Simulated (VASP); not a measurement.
# FeSi (P2_13) in VASP: single point with PBE

Aim: the single point of FeSi with PBE.

Everything below comes from runs of VASP 6.6.1. Logs are shortened: lines on timing, memory, paths and dates and some standing lists are left out, and cuts for length are marked.

**1. The cell of the first run**

Symmetry: P2_13, No. 198, cubic system. Conventional cell: a = 4.551 Å, b = 4.551 Å, c = 4.551 Å, α = 90.00°, β = 90.00°, γ = 90.00°. Fe (site symmetry 3) has 7 Si at 2.32 to 2.55 Å and 6 Fe at 2.79 Å within 3.1 Å. Si (site symmetry 3) has 7 Fe at 2.32 to 2.55 Å and 6 Si at 2.82 Å within 3.1 Å.

**2. Single point, PBE, collinear spin, ferromagnetic start**

The input, INCAR:

```
SYSTEM = FeSi
PREC = Accurate ; ENCUT = 600
EDIFF = 1E-6 ; ISMEAR = -1
SIGMA = 0.1 ; LREAL = .FALSE.
LASPH = .TRUE. ; NELM = 200
ALGO = Normal ; ISIF = 2
LWAVE = .FALSE. ; LCHARG = .FALSE.
ISPIN = 2 ; MAGMOM = 2.4 2.4 2.4 2.4 0 0 0 0
LORBIT = 11 ; LMAXMIX = 4
GGA = PE ; NBANDS = 38
GGA_COMPAT = .FALSE.
```

The input, KPOINTS:

```
Automatic mesh
0
G
  5 5 5
  0 0 0
```

The input, POSCAR:

```
FeSi
1.0
    4.5507000000      0.0000000000      0.0000000000
    0.0000000000      4.5507000000      0.0000000000
    0.0000000000      0.0000000000      4.5507000000
Fe Si
4 4
Direct
    0.1365200000      0.1365200000      0.1365200000
    0.3634800000      0.8634800000      0.6365200000
    0.6365200000      0.3634800000      0.8634800000
    0.8634800000      0.6365200000      0.3634800000
    0.8424000000      0.8424000000      0.8424000000
    0.6576000000      0.1576000000      0.3424000000
    0.3424000000      0.6576000000      0.1576000000
    0.1576000000      0.3424000000      0.6576000000
```

Potentials or basis: VASP PAW PBE potentials, release 64 (Fe, Si).

Started as:

```bash
cat potpaw_PBE.64/Fe/POTCAR potpaw_PBE.64/Si/POTCAR > POTCAR
mpirun -np 1 vasp_std > vasp.out
```

OUTCAR:

```text
SYSTEM = FeSi
   PREC = Accurate
   ENCUT = 600
   EDIFF = 1E-6
   ISMEAR = -1
   LREAL = .FALSE.
   LASPH = .TRUE.
   NELM = 200
   ISIF = 2
   ISPIN = 2
   LORBIT = 11
   GGA = PE

 ion  position               nearest neighbor table
   1  0.137  0.137  0.137-   5 2.32   6 2.37   7 2.37   8 2.37   7 2.55   8 2.55   6 2.55   3 2.79
                             4 2.79   2 2.79   2 2.79   4 2.79   3 2.79
   2  0.363  0.863  0.637-   6 2.32   5 2.37   7 2.37   8 2.37   7 2.55   8 2.55   5 2.55   1 2.79
                             1 2.79   3 2.79   3 2.79   4 2.79   4 2.79
   3  0.637  0.363  0.863-   7 2.32   6 2.37   5 2.37   8 2.37   8 2.55   6 2.55   5 2.55   1 2.79
                             4 2.79   2 2.79   2 2.79   4 2.79   1 2.79
   4  0.863  0.637  0.363-   8 2.32   6 2.37   7 2.37   5 2.37   6 2.55   5 2.55   7 2.55   1 2.79
                             3 2.79   2 2.79   1 2.79   2 2.79   3 2.79
   5  0.842  0.842  0.842-   1 2.32   2 2.37   3 2.37   4 2.37   3 2.55   4 2.55   2 2.55   6 2.82
                             7 2.82   8 2.82   6 2.82   8 2.82   7 2.82
   6  0.658  0.158  0.342-   2 2.32   1 2.37   3 2.37   4 2.37   3 2.55   4 2.55   1 2.55   8 2.82
                             5 2.82   5 2.82   7 2.82   7 2.82   8 2.82
   7  0.342  0.658  0.158-   3 2.32   2 2.37   1 2.37   4 2.37   4 2.55   2 2.55   1 2.55   8 2.82
                             5 2.82   8 2.82   6 2.82   6 2.82   5 2.82
   8  0.158  0.342  0.658-   4 2.32   2 2.37   3 2.37   1 2.37   2 2.55   1 2.55   3 2.55   7 2.82
                             5 2.82   7 2.82   5 2.82   6 2.82   6 2.82

  LATTYP: Found a simple cubic cell.
 ALAT       =     4.5507000000

  Lattice vectors:

 A1 = (   4.5507000000,   0.0000000000,   0.0000000000)
 A2 = (   0.0000000000,   4.5507000000,   0.0000000000)
 A3 = (   0.0000000000,   0.0000000000,   4.5507000000)

Analysis of symmetry for initial positions (statically):
=====================================================================
 Subroutine PRICEL returns:
 Original cell was already a primitive cell.

 Routine SETGRP: Setting up the symmetry group for a
 simple cubic supercell.

 Subroutine GETGRP returns: Found 12 space group operations
 (whereof  3 operations were pure point group operations)
 out of a pool of 48 trial point group operations.

The static configuration has the point symmetry C_3 .
 The point group associated with its full space group is T   .

Analysis of symmetry for dynamics (positions and initial velocities):
=====================================================================
 Subroutine PRICEL returns:
 Original cell was already a primitive cell.

 Routine SETGRP: Setting up the symmetry group for a
 simple cubic supercell.

 Subroutine GETGRP returns: Found 12 space group operations
 (whereof  3 operations were pure point group operations)
 out of a pool of 48 trial point group operations.

The dynamic configuration has the point symmetry C_3 .
 The point group associated with its full space group is T   .

Analysis of structural, dynamic, and magnetic symmetry:
=====================================================================
 Subroutine PRICEL returns:
 Original cell was already a primitive cell.

 Routine SETGRP: Setting up the symmetry group for a
 simple cubic supercell.

 Subroutine GETGRP returns: Found 12 space group operations
 (whereof  3 operations were pure point group operations)
 out of a pool of 48 trial point group operations.

The overall configuration has the point symmetry C_3 .
 The point group associated with its full space group is T   .

 Subroutine INISYM returns: Found 12 space group operations
 (whereof  3 operations are pure point group operations),
 and found     1 'primitive' translations

----------------------------------------------------------------------------------------

                                     Primitive cell

  volume of cell :      94.2399

  direct lattice vectors                    reciprocal lattice vectors
     4.550700000  0.000000000  0.000000000     0.219746413  0.000000000  0.000000000
     0.000000000  4.550700000  0.000000000     0.000000000  0.219746413  0.000000000
     0.000000000  0.000000000  4.550700000     0.000000000  0.000000000  0.219746413

  length of vectors
     4.550700000  4.550700000  4.550700000     0.219746413  0.219746413  0.219746413

  position of ions in fractional coordinates (direct lattice)
     0.136520000  0.136520000  0.136520000
     0.363480000  0.863480000  0.636520000
     0.636520000  0.363480000  0.863480000
[... 66 lines left out ...]
   ISTART =      0    job   : 0-new  1-cont  2-samecut
   ICHARG =      2    charge: 1-file 2-atom 10-const
   ISPIN  =      2    spin polarized calculation?
   LNONCOLLINEAR =      F non collinear calculations
   LSORBIT =      F    spin-orbit coupling
   LASPH  =      T    aspherical Exc in radial PAW
   ENCUT  =  600.0 eV  44.10 Ry    6.64 a.u.   9.09  9.09  9.09*2*pi/ulx,y,z
   NELM   =    200;   NELMIN=  2; NELMDL= -5     # of ELM steps
   EDIFF  = 0.1E-05   stopping-criterion for ELM
   LREAL  =      F    real-space projection
   EDIFFG = 0.1E-04   stopping-criterion for IOM
   NSW    =      0    number of steps for IOM
   IBRION =     -1    ionic relax: 0-MD 1-quasi-New 2-CG
   NFREE  =      0    steps in history (QN), initial steepest desc. (CG)
   ISIF   =      2    stress and relaxation
   ISYM   =      2    0-nonsym 1-usesym 2-fastsym
   POTIM  = 0.5000    time-step for ionic-motion
   TEBEG  =    0.0;   TEEND  =   0.0 temperature during run
   PSTRESS=    0.0 pullay stress
   NELECT =      48.0000    total number of electrons
   NUPDOWN=      -1.0000    fix difference up-down
   EMIN   =  10.00;   EMAX   =-10.00  energy-range for DOS
   EFERMI =   0.00;   METHOD = LEGACY
   ISMEAR =    -1;   SIGMA  =   0.10  broadening in eV -4-tet -1-fermi 0-gaus
   EFERMI_NEDOS =   21; number of points for ismear=-14 and -15
   IALGO  =     38    algorithm
   IMIX   =      4    mixing-type and parameters
     AMIX     =   0.40;   BMIX     =  1.00
     AMIX_MAG =   1.60;   BMIX_MAG =  1.00
  volume/ion in A,a.u.               =      11.78        79.50
  Fermi-wavevector in a.u.,A,eV,Ry     =   1.307406  2.470639 23.256570  1.709310
  Thomas-Fermi vector in A             =   2.438142
   LORBIT       =     11    0 simple, 1 ext, 2 COOP (PROOUT), +10 PAW based schemes
   GGA     = PE    functional components
   LHFCALC =     F    Hartree Fock is set to
   AEXX    =    0.0000 exact exchange contribution
   IVDW    =     0    specifies the selected vdW correction
   LEPSILON=     F    determine dielectric tensor
   LRPA    =     F    only Hartree local field effects (RPA)
 spin polarized calculation
  energy-cutoff  :      600.00
  volume of cell :       94.24
 maximum number of plane-waves:      3153
   NGX = 19   NGY = 19   NGZ = 19

 number of electron      47.9999996 magnetization       3.0923056

 Free energy of the ion-electron system (eV)
  ---------------------------------------------------
  ext. energy  EPLUGINS =         0.00000000
  ---------------------------------------------------
  free energy    TOTEN  =       -58.60438234 eV

  energy without entropy =      -58.34917758  energy(sigma->0) =      -58.47677996

 E-fermi :   8.9640     XC(G=0): -12.4611

 val. band max:        8.9520180061   @ k =   0.2000   0.2000   0.0000
 cond. band min:       8.9658642082   @ k =   0.4000   0.4000   0.0000
 fundamental gap:      0.0138462021
 Fermi energy:         8.9640447164

 spin component 1

 k-point     1 :       0.0000    0.0000    0.0000
  band No.  band energies     occupation
      1      -3.8239      1.00000
      2       1.2677      1.00000
      3       1.2677      1.00000
      4       1.2677      1.00000
      5       4.0399      1.00000
      6       4.0399      1.00000
[... 418 lines left out ...]
     35      14.9126      0.00000
     36      15.2555      0.00000
 Fermi energy:         8.9640447164

 spin component 2

 k-point     1 :       0.0000    0.0000    0.0000
  band No.  band energies     occupation
      1      -3.8704      1.00000
      2       1.2734      1.00000
      3       1.2734      1.00000
      4       1.2734      1.00000
      5       4.1388      1.00000
      6       4.1388      1.00000
[... 418 lines left out ...]
     35      15.0539      0.00000
     36      15.3193      0.00000
 [bands above 36 left out]

------------------------ aborting loop because EDIFF is reached ----------------------------------------

  FORCE on cell =-STRESS in cart. coord.  units (eV):
  Direction    XX          YY          ZZ          XY          YZ          ZX
  --------------------------------------------------------------------------------------
  -------------------------------------------------------------------------------------
  Total       -6.4861860     -6.4861860     -6.4861860      0.0000000      0.0000000      0.0000000
  in kB     -110.2720287   -110.2720287   -110.2720287      0.0000000      0.0000000      0.0000000
  external PRESSURE =    -110.2720287 kB  Pullay stress =       0.0000000 kB

 VOLUME and BASIS-vectors are now :
 -----------------------------------------------------------------------------
  energy-cutoff  :      600.00
  volume of cell :       94.24
      direct lattice vectors                 reciprocal lattice vectors
     4.550700000  0.000000000  0.000000000     0.219746413  0.000000000  0.000000000
     0.000000000  4.550700000  0.000000000     0.000000000  0.219746413  0.000000000
     0.000000000  0.000000000  4.550700000     0.000000000  0.000000000  0.219746413

 POSITION                                       TOTAL-FORCE (eV/Angst)
 -----------------------------------------------------------------------------------
      0.62126      0.62126      0.62126        -0.029922     -0.029922     -0.029922
      1.65409      3.92944      2.89661         0.029922      0.029922     -0.029922
      2.89661      1.65409      3.92944        -0.029922      0.029922      0.029922
      3.92944      2.89661      1.65409         0.029922     -0.029922      0.029922
      3.83351      3.83351      3.83351         0.013743      0.013743      0.013743
      2.99254      0.71719      1.55816        -0.013743     -0.013743      0.013743
      1.55816      2.99254      0.71719         0.013743     -0.013743     -0.013743
      0.71719      1.55816      2.99254        -0.013743      0.013743     -0.013743
 -----------------------------------------------------------------------------------
    total drift:                               -0.000000     -0.000001      0.000000

  FREE ENERGIE OF THE ION-ELECTRON SYSTEM (eV)
  ---------------------------------------------------
  free  energy   TOTEN  =       -58.6043823387 eV

  energy  without entropy=      -58.3491775814  energy(sigma->0) =      -58.47677996

 total charge

# of ion       s       p       d       tot
------------------------------------------
    1        0.411   0.575   6.485   7.472
    2        0.411   0.575   6.485   7.472
    3        0.411   0.575   6.485   7.472
    4        0.411   0.575   6.485   7.472
    5        0.736   0.859   0.000   1.596
    6        0.736   0.859   0.000   1.596
    7        0.736   0.859   0.000   1.596
    8        0.736   0.859   0.000   1.596
--------------------------------------------------
tot          4.590   5.737  25.941  36.268

 magnetization (x)

# of ion       s       p       d       tot
------------------------------------------
    1       -0.000  -0.003   0.859   0.856
    2       -0.000  -0.003   0.859   0.856
    3       -0.000  -0.003   0.859   0.856
    4       -0.000  -0.003   0.859   0.856
    5       -0.010  -0.031   0.000  -0.041
    6       -0.010  -0.031   0.000  -0.041
    7       -0.010  -0.031   0.000  -0.041
    8       -0.010  -0.031   0.000  -0.041
--------------------------------------------------
tot         -0.041  -0.134   3.436   3.261
```

It took 3 min on 1 thread of Intel Xeon 8481C, shared host; peak memory 0.27 GiB.

Results:

- Free energy: -58.6044 eV
- Pressure: -11.0 GPa
- Largest force: 0.052 eV/Å
- Net moment: 3.09 μB per cell
- Site moments: Fe +0.86; Si -0.04 μB
- Valence electrons inside the program's atomic spheres: Fe 7.47; Si 1.60

Forces in eV/Å, atoms in the order of the input:
```
Fe  -0.030 -0.030 -0.030
Fe   0.030  0.030 -0.030
Fe  -0.030  0.030  0.030
Fe   0.030 -0.030  0.030
Si   0.014  0.014  0.014
Si  -0.014 -0.014  0.014
Si   0.014 -0.014 -0.014
Si  -0.014  0.014 -0.014
```

Levels at points of the mesh, in eV from the Fermi level:
Spin up:
```tsv
k point	band 24	band 25	band 26	band 27	band 28	band 29
(0.00, 0.00, 0.00)	-0.58	0.11	0.11	0.11	2.50	2.50
```
Spin down:
| k point | band 20 | band 21 | band 22 | band 23 | band 24 | band 25 |
| --- | --- | --- | --- | --- | --- | --- |
| (0.00, 0.00, 0.00) | 0.03 | 0.03 | 0.03 | 0.25 | 0.25 | 1.03 |

Caveat: the cell stands under tension.
